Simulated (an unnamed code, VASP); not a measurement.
# One calculation of Zn, two programs

The input INCAR:

```
SYSTEM = Zn
PREC     = Accurate       ! precision mode
ENCUT    = 520            ! plane-wave cutoff, eV
EDIFF    = 1E-6           ! SCF threshold, eV
ISMEAR   = 0              ! smearing method
SIGMA    = 0.15           ! smearing width, eV
LREAL    = .FALSE.        ! projectors in reciprocal space
LASPH    = .TRUE.         ! aspherical terms in the spheres
NELM     = 100            ! most SCF steps
ALGO     = Fast           ! electronic algorithm
ISIF     = 2              ! what is computed and relaxed
LWAVE    = .FALSE.        ! write WAVECAR
LCHARG   = .FALSE.        ! write CHGCAR
GGA      = PE             ! functional
NBANDS   = 19             ! bands
```

Contents of KPOINTS:

```
regular mesh
0
G
  24 24 10
  0 0 0
```

File POSCAR:

```
Zn
1.0
    2.5848541116      0.0000000000      0.0000000000
   -1.2924270558      2.2385493257      0.0000000000
    0.0000000000      0.0000000000      5.0209005000
Zn
2
Direct
    0.3333333333      0.6666666667      0.2500000000
    0.6666666667      0.3333333333      0.7500000000
```

Input for the unnamed code:

```yaml
crystal:
  lattice:
    - [2.5848541116, 0.0, 0.0]
    - [-1.2924270558, 2.2385493257, 0.0]
    - [0.0, 0.0, 5.0209005]
  atoms:
    - { symbol: Zn, position: [0.3333333333, 0.6666666667, 0.25] }
    - { symbol: Zn, position: [0.6666666667, 0.3333333333, 0.75] }
basis:
  ecutwfc: 420
kpoints:
  mp_grid: { grid: [24, 24, 10] }
hamiltonian:
  xc: pbe
scf:
  occupations: { method: gaussian, width: 0.15 }
output:
  forces: true
  stress: true
  eigenvalues: true
```

Change from the starting cell: strain -0.030 along x and y, +0.015 along z, atoms carried along.

Alike in both runs: task single point; functional PBE; k mesh 24 × 24 × 10; occupations gaussian, width 0.15 eV; no spin polarisation.

|  | VASP | unnamed code |
| --- | --- | --- |
| version | VASP 6.6.1 | unnamed code |
| potentials or method | VASP PAW PBE potentials, release 64 (Zn) | scalar-relativistic, plane waves, PAW |
| plane-wave cutoff (eV) | 520 | 420 |
| valence electrons in the cell | 24 | 24 |

```csv
,VASP,unnamed code,unnamed code less VASP
gap on the k mesh at the Fermi level (eV),none,none,-
pressure (GPa),5.8,4.8,-1.05
"traceless stress, the component that is largest in VASP (GPa)",-2.57,-2.37,+0.203
```

A gap of «none» marks a metal or a gap that the smearing closes.

Run times:

|  | unnamed code | VASP |
| --- | --- | --- |
| wall time | 8.7 s | not given |
| run on | 1 thread | 1 core |
| processor | Arm Neoverse V1 | Intel Xeon Platinum 8375C (Ice Lake) |
| launch command | `dft run input.yaml --threads 1 --pin off --max-ram 2560MiB --backend cpu --events-out ev --progress --plain --runs-dir out` | `mpirun -np 1 vasp_std > vasp.out` |

Each time is that of a single run on a host shared with other jobs, which can slow it. A time includes anything else that the run computed. The unnamed code was a development build. These times show the scale of the cost.
